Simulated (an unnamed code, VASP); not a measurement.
# BaTiO3: VASP beside the unnamed code

Contents of POSCAR:

```
BaTiO3
1.0
    2.8400536833      1.6397057586      2.3314328269
   -2.8400536833      1.6397057586      2.3314328269
    0.0000000000     -3.2794115171      2.3314328269
Ba Ti O
1 1 3
Direct
    0.0671232222      0.0671232222      0.0671232222
    0.5162478494      0.5162478494      0.5162478494
    0.4897536543      0.4897536543      0.9801597377
    0.4897536543      0.9801597377      0.4897536543
    0.9801597377      0.4897536543      0.4897536543
```

File INCAR.step1:

```
SYSTEM = BaTiO3
  PREC = Accurate
  ENCUT = 1480
  ISMEAR = 0
  SIGMA = 0.05
  LREAL = .FALSE.
  LASPH = .TRUE.
  NELM = 120
  NBANDS = 28
  GGA = PE
  ALGO = Normal
  EDIFF = 1E-5
  LWAVE = .TRUE.
  LCHARG = .FALSE.
  GGA_COMPAT = .FALSE.
```

The input INCAR.step2:

```
SYSTEM = BaTiO3
  PREC = Accurate
  ENCUT = 1480
  EDIFF = 1E-6
  ISMEAR = 0
  SIGMA = 0.05
  LREAL = .FALSE.
  LASPH = .TRUE.
  NELM = 120
  ALGO = Normal
  ISIF = 2
  LWAVE = .FALSE.
  LCHARG = .FALSE.
  METAGGA = R2SCAN
  LMIXTAU = .TRUE.
  NBANDS = 28
  ISTART = 1
  GGA_COMPAT = .FALSE.
```

File KPOINTS:

```
regular mesh
0
G
  6 6 6
  0 0 0
```

Input for the unnamed code:

```yaml
crystal:
  lattice:
    - [2.8400536833, 1.6397057586, 2.3314328269]
    - [-2.8400536833, 1.6397057586, 2.3314328269]
    - [0.0, -3.2794115171, 2.3314328269]
  atoms:
    - { symbol: Ba, position: [0.0671232222, 0.0671232222, 0.0671232222] }
    - { symbol: Ti, position: [0.5162478494, 0.5162478494, 0.5162478494] }
    - { symbol: O, position: [0.4897536543, 0.4897536543, 0.9801597377] }
    - { symbol: O, position: [0.4897536543, 0.9801597377, 0.4897536543] }
    - { symbol: O, position: [0.9801597377, 0.4897536543, 0.4897536543] }
basis:
  ecutwfc: 500
kpoints:
  mp_grid: { grid: [6, 6, 6] }
hamiltonian:
  xc: r2scan
scf:
  occupations: { method: gaussian, width: 0.05 }
output:
  forces: true
  stress: true
  eigenvalues: true
```

Alike in both runs: task single point; functional r2SCAN; k mesh 6 × 6 × 6; occupations gaussian, width 0.05 eV; no spin polarisation.

```csv
,VASP,unnamed code
version,VASP 6.6.1,unnamed code
potentials or method,"VASP PAW PBE potentials, release 64 (Ba_sv, Ti_sv, O_h)","scalar-relativistic, plane waves, PAW"
plane-wave cutoff (eV),1480,500
valence electrons in the cell,40,40
```

|  | VASP | unnamed code | unnamed code less VASP |
| --- | --- | --- | --- |
| gap on the k mesh at the Fermi level (eV) | 2.83 | 2.81 | -0.023 |
| least direct gap on the mesh (eV) | 3.30 | 3.29 | -0.015 |
| pressure (GPa) | 9.7 | 7.2 | -2.49 |
| traceless stress, the component that is largest in VASP (GPa) | 6.69 | 6.14 | -0.544 |
| rms of the force components (eV/Å) | 1.355 | 1.217 | -0.1388 |

VASP's potentials were made for PBE, not for r2SCAN. Atom by atom the forces differ by 0.162 eV/Å (rms over components).

Spin-orbit coupling is off throughout.

How long it took:

|  | VASP | unnamed code |
| --- | --- | --- |
| wall time | not given | 5.8 s |
| run on | 1 core | 1 thread |
| processor | Intel Xeon 6975P-C (Granite Rapids) | Intel Xeon 6975P-C (Granite Rapids) |
| launch command | `mpirun -np 1 vasp_std > vasp.out` | `dft run input.yaml --threads 1 --pin off --max-ram 2560MiB --backend cpu --events-out ev --progress --plain --runs-dir out` |

Each time is that of a single run on a shared host, so it is rough. A run may also have computed things that aren't shown. The unnamed code was a development build. These times show the scale of the cost.
